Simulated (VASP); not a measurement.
# Mg (P6_3/mmc) in VASP: single point with PBE+D3(BJ)

Aim: the single point of Mg with PBE+D3(BJ).

All numbers are computed with VASP 6.6.1; they aren't measurements. Logs are shortened: lines on timing, memory, paths and dates and some standing lists are left out, and cuts for length are marked.

**1. The cell of the first run**

It takes space group P6_3/mmc (No. 194, hexagonal). Conventional cell: a = 3.150 Å, b = 3.150 Å, c = 5.048 Å, α = 90.00°, β = 90.00°, γ = 120.00°. Within 4.1 Å of Mg (site symmetry -6m2) lie 12 Mg at 3.11 to 3.15 Å.

**2. Single point, PBE+D3(BJ)**

INCAR

```
SYSTEM = Mg
PREC = Accurate ; ENCUT = 600
EDIFF = 1E-6 ; ISMEAR = 0
SIGMA = 0.1 ; LREAL = .False.
LASPH = .True. ; NELM = 120
ALGO = Normal ; ISIF = 2
LWAVE = .False. ; LCHARG = .True.
GGA = PE ; IVDW = 12
LELF = .True. ; LVHAR = .True.
NBANDS = 9 ; GGA_COMPAT = .False.
```

KPOINTS

```
Automatic mesh
0
Gamma
  15 15 8
  0 0 0
```

POSCAR

```
Mg
1.0
    3.1504925331      0.0000000000      0.0000000000
   -1.5752462665      2.7284065681      0.0000000000
    0.0000000000      0.0000000000      5.0479226875
Mg
2
Direct
    0.3333333333      0.6666666667      0.2500000000
    0.6666666667      0.3333333333      0.7500000000
```

Potentials or basis: VASP PAW PBE potentials, release 64 (Mg).

On the command line:

```console
> cat potpaw_PBE.64/Mg/POTCAR > POTCAR
> mpirun -np 1 vasp_std > vasp.out
```

OUTCAR:

```text
SYSTEM = Mg
   PREC = Accurate
   ENCUT = 600
   EDIFF = 1E-6
   ISMEAR = 0
   LREAL = .False.
   LASPH = .True.
   NELM = 120
   ISIF = 2
   GGA = PE
   IVDW = 12
 IVDW          = 12

 ion  position               nearest neighbor table
   1  0.333  0.667  0.250-   2 3.11   2 3.11   2 3.11   2 3.11   2 3.11   2 3.11
   2  0.667  0.333  0.750-   1 3.11   1 3.11   1 3.11   1 3.11   1 3.11   1 3.11

  LATTYP: Found a hexagonal cell.
 ALAT       =     3.1504925331
 C/A-ratio  =     1.6022646093

  Lattice vectors:

 A1 = (   3.1504925331,   0.0000000000,   0.0000000000)
 A2 = (  -1.5752462665,   2.7284065681,   0.0000000000)
 A3 = (   0.0000000000,   0.0000000000,   5.0479226875)

Analysis of symmetry for initial positions (statically):
=====================================================================
 Subroutine PRICEL returns:
 Original cell was already a primitive cell.

 Routine SETGRP: Setting up the symmetry group for a
 hexagonal supercell.

 Subroutine GETGRP returns: Found 24 space group operations
 (whereof 12 operations were pure point group operations)
 out of a pool of 24 trial point group operations.

The static configuration has the point symmetry D_3d.
 The point group associated with its full space group is D_6h.

Analysis of symmetry for dynamics (positions and initial velocities):
=====================================================================
 Subroutine PRICEL returns:
 Original cell was already a primitive cell.

 Routine SETGRP: Setting up the symmetry group for a
 hexagonal supercell.

 Subroutine GETGRP returns: Found 24 space group operations
 (whereof 12 operations were pure point group operations)
 out of a pool of 24 trial point group operations.

The dynamic configuration has the point symmetry D_3d.
 The point group associated with its full space group is D_6h.

 Subroutine INISYM returns: Found 24 space group operations
 (whereof 12 operations are pure point group operations),
 and found     1 'primitive' translations

----------------------------------------------------------------------------------------

                                     Primitive cell

  volume of cell :      43.3911

  direct lattice vectors                    reciprocal lattice vectors
     3.150492533  0.000000000  0.000000000     0.317410687  0.183257146  0.000000000
    -1.575246266  2.728406568  0.000000000     0.000000000  0.366514291  0.000000000
     0.000000000  0.000000000  5.047922687     0.000000000  0.000000000  0.198101291

  length of vectors
     3.150492533  3.150492533  5.047922687     0.366514291  0.366514291  0.198101291

  position of ions in fractional coordinates (direct lattice)
     0.333333333  0.666666667  0.250000000
     0.666666667  0.333333333  0.750000000

  ion indices of the primitive-cell ions
   primitive index   ion index
                 1           1
                 2           2

----------------------------------------------------------------------------------------

 KPOINTS: Automatic mesh

Automatic generation of k-mesh.
 Grid dimensions read from file:
 generate k-points for:   15   15    8

 Generating k-lattice:

  Cartesian coordinates                     Fractional coordinates (reciprocal lattice)
     0.021160712  0.012217143  0.000000000     0.066666667  0.000000000  0.000000000
     0.000000000  0.024434286  0.000000000     0.000000000  0.066666667  0.000000000
     0.000000000  0.000000000  0.024762661     0.000000000  0.000000000  0.125000000

  Length of vectors
     0.024434286  0.024434286  0.024762661

  Shift w.r.t. Gamma in fractional coordinates (k-lattice)
     0.000000000  0.000000000  0.000000000

 Subroutine IBZKPT returns following result:
 ===========================================

 Found    135 irreducible k-points:

 Following reciprocal coordinates:
            Coordinates               Weight
  0.000000  0.000000  0.000000      1.000000
  0.066667  0.000000  0.000000      6.000000
  0.133333  0.000000  0.000000      6.000000
  0.200000  0.000000  0.000000      6.000000
  0.266667  0.000000  0.000000      6.000000
  0.333333  0.000000  0.000000      6.000000
[... 16 lines left out ...]
  0.333333  0.200000  0.000000     12.000000
  0.400000  0.200000  0.000000      6.000000
 [... further k-points ...]
   k-points           NKPTS =    135   k-points in BZ     NKDIM =    135   number of bands    NBANDS=      9
   number of dos      NEDOS =    301   number of ions     NIONS =      2
   total plane-waves  NPLWV =  31360
   dimension x,y,z NGX =    28 NGY =   28 NGZ =   40
   dimension x,y,z NGXF=    56 NGYF=   56 NGZF=   80
   ions per type =               2
   NGX,Y,Z   is equivalent  to a cutoff of  14.78, 14.78, 13.17 a.u.
   NGXF,Y,Z  is equivalent  to a cutoff of  29.55, 29.55, 26.35 a.u.
 SYSTEM =  Mg
   PREC   = accura    normal or accurate (medium, high low for compatibility)
   ISTART =      0    job   : 0-new  1-cont  2-samecut
   ICHARG =      2    charge: 1-file 2-atom 10-const
   ISPIN  =      1    spin polarized calculation?
   LNONCOLLINEAR =      F non collinear calculations
   LSORBIT =      F    spin-orbit coupling
   LASPH  =      T    aspherical Exc in radial PAW
   ENCUT  =  600.0 eV  44.10 Ry    6.64 a.u.   6.29  6.29 10.08*2*pi/ulx,y,z
   NELM   =    120;   NELMIN=  2; NELMDL= -5     # of ELM steps
   EDIFF  = 0.1E-05   stopping-criterion for ELM
   LREAL  =      F    real-space projection
   EDIFFG = 0.1E-04   stopping-criterion for IOM
   NSW    =      0    number of steps for IOM
   IBRION =     -1    ionic relax: 0-MD 1-quasi-New 2-CG
   NFREE  =      0    steps in history (QN), initial steepest desc. (CG)
   ISIF   =      2    stress and relaxation
   ISYM   =      2    0-nonsym 1-usesym 2-fastsym
   POTIM  = 0.5000    time-step for ionic-motion
   TEBEG  =    0.0;   TEEND  =   0.0 temperature during run
   PSTRESS=    0.0 pullay stress
   NELECT =       4.0000    total number of electrons
   NUPDOWN=      -1.0000    fix difference up-down
   EMIN   =  10.00;   EMAX   =-10.00  energy-range for DOS
   EFERMI =   0.00;   METHOD = LEGACY
   ISMEAR =     0;   SIGMA  =   0.10  broadening in eV -4-tet -1-fermi 0-gaus
   EFERMI_NEDOS =   21; number of points for ismear=-14 and -15
   IALGO  =     38    algorithm
   IMIX   =      4    mixing-type and parameters
     AMIX     =   0.40;   BMIX     =  1.00
     AMIX_MAG =   1.60;   BMIX_MAG =  1.00
  volume/ion in A,a.u.               =      21.70       146.41
  Fermi-wavevector in a.u.,A,eV,Ry     =   0.739540  1.397527  7.441282  0.546919
  Thomas-Fermi vector in A             =   1.833727
   LORBIT       =      0    0 simple, 1 ext, 2 COOP (PROOUT), +10 PAW based schemes
   GGA     = PE    functional components
   LHFCALC =     F    Hartree Fock is set to
   AEXX    =    0.0000 exact exchange contribution
   IVDW    =    12    specifies the selected vdW correction
   LEPSILON=     F    determine dielectric tensor
   LRPA    =     F    only Hartree local field effects (RPA)
 non-spin polarized calculation
 Gauss-broadening in eV      SIGMA  =   0.10
  energy-cutoff  :      600.00
  volume of cell :       43.39
 maximum number of plane-waves:      1466
 NGX is ok and might be reduce to    28

 number of electron       4.0000000 magnetization

 Free energy of the ion-electron system (eV)
  ---------------------------------------------------
  ext. energy  EPLUGINS =         0.00000000
  ---------------------------------------------------
  free energy    TOTEN  =        -3.00045993 eV

  energy without entropy =       -2.99589730  energy(sigma->0) =       -2.99817861

 E-fermi :   2.9321     XC(G=0):  -8.6675

 val. band max:        2.9304941637   @ k =   0.2667   0.2667   0.2500
 cond. band min:       2.9390094438   @ k =   0.3333   0.1333   0.0000
 fundamental gap:      0.0085152801
 Fermi energy:         2.9320546677

 k-point     1 :       0.0000    0.0000    0.0000
  band No.  band energies     occupation
      1      -4.2435      2.00000
      2       1.2303      2.00000
      3       1.8221      2.00000
      4      14.0619      0.00000
      5      14.0619      0.00000
      6      14.2616      0.00000
      7      14.2616      0.00000
      8      15.1554      0.00000
      9      16.7460      0.00000

 k-point     2 :       0.0667    0.0000    0.0000
  band No.  band energies     occupation
      1      -4.1534      2.00000
      2       1.3120      2.00000
      3       1.9090      2.00000
      4      12.2967      0.00000
      5      13.1184      0.00000
      6      13.9419      0.00000
      7      15.3266      0.00000
      8      16.0200      0.00000
      9      17.0971      0.00000

 k-point     3 :       0.1333    0.0000    0.0000
  band No.  band energies     occupation
      1      -3.8837      2.00000
      2       1.5571      2.00000
      3       2.1674      2.00000
      4      10.2055      0.00000
      5      12.2259      0.00000
      6      12.9564      0.00000
      7      15.0832      0.00000
      8      15.9036      0.00000
      9      16.4477      0.00000

 k-point     4 :       0.2000    0.0000    0.0000
  band No.  band energies     occupation
      1      -3.4358      2.00000
      2       1.9659      2.00000
      3       2.5879      2.00000
      4       8.2068      0.00000
      5      11.4811      0.00000
      6      11.9150      0.00000
      7      13.0829      0.00000
      8      14.6178      0.00000
      9      16.1186      0.00000
[... 205 lines left out ...]
 k-point    22 :       0.2667    0.2000    0.0000
  band No.  band energies     occupation
      1      -0.9690      2.00000
      2       3.8365      0.00000
      3       4.2615      0.00000
      4       4.8342      0.00000
      5       6.1358      0.00000
      6       9.1850      0.00000
      7      10.3842      0.00000
      8      10.5562      0.00000
      9      11.9306      0.00000

 k-point    23 :       0.3333    0.2000    0.0000
  band No.  band energies     occupation
      1       0.0659      2.00000
      2       2.5693      2.00000
      3       4.8384      0.00000
      4       5.2440      0.00000
      5       6.5169      0.00000
      6       7.7335      0.00000
      7       9.1672      0.00000
      8      10.2734      0.00000
      9      11.6371      0.00000

 k-point    24 :       0.4000    0.2000    0.0000
  band No.  band energies     occupation
      1       1.2252      2.00000
      2       1.2822      2.00000
      3       4.8366      0.00000
      4       6.2419      0.00000
      5       6.5744      0.00000
      6       6.9655      0.00000
      7       8.4848      0.00000
      8      10.1837      0.00000
      9      11.5460      0.00000

 [... further k-points ...]

------------------------ aborting loop because EDIFF is reached ----------------------------------------

 Edisp (eV)   -0.59991

 E8    (eV) :    -0.2628

  FORCE on cell =-STRESS in cart. coord.  units (eV):
  Direction    XX          YY          ZZ          XY          YZ          ZX
  --------------------------------------------------------------------------------------
  -------------------------------------------------------------------------------------
  Total      -0.02847    -0.02847    -0.03182    -0.00000     0.00000     0.00000
  in kB      -1.05116    -1.05116    -1.17479    -0.00000     0.00000     0.00000
  external pressure =       -1.09 kB  Pullay stress =        0.00 kB

 VOLUME and BASIS-vectors are now :
 -----------------------------------------------------------------------------
  energy-cutoff  :      600.00
  volume of cell :       43.39
      direct lattice vectors                 reciprocal lattice vectors
     3.150492533  0.000000000  0.000000000     0.317410687  0.183257146  0.000000000
    -1.575246266  2.728406568  0.000000000     0.000000000  0.366514291  0.000000000
     0.000000000  0.000000000  5.047922687     0.000000000  0.000000000  0.198101291

 POSITION                                       TOTAL-FORCE (eV/Angst)
 -----------------------------------------------------------------------------------
     -0.00000      1.81894      1.26198         0.000000     -0.000000      0.000000
      1.57525      0.90947      3.78594        -0.000000      0.000000      0.000000
 -----------------------------------------------------------------------------------
    total drift:                                0.000000     -0.000000      0.000000

  FREE ENERGIE OF THE ION-ELECTRON SYSTEM (eV)
  ---------------------------------------------------
  free  energy   TOTEN  =        -3.6003708061 eV

  energy  without entropy=       -3.5958081683  energy(sigma->0) =       -3.59808949
```

Run time: 64 s. Hardware: 1 thread of Intel Xeon 8481C, shared host; peak memory 0.23 GiB.

What came out:

| Item | Value |
| --- | --- |
| Free energy | -3.6004 eV |
| Pressure | -0.1 GPa |
| Band gap on the k mesh | zero (bands 2 and 3 overlap by 2.01 eV) |
| Dispersion energy per atom | -0.300 eV |
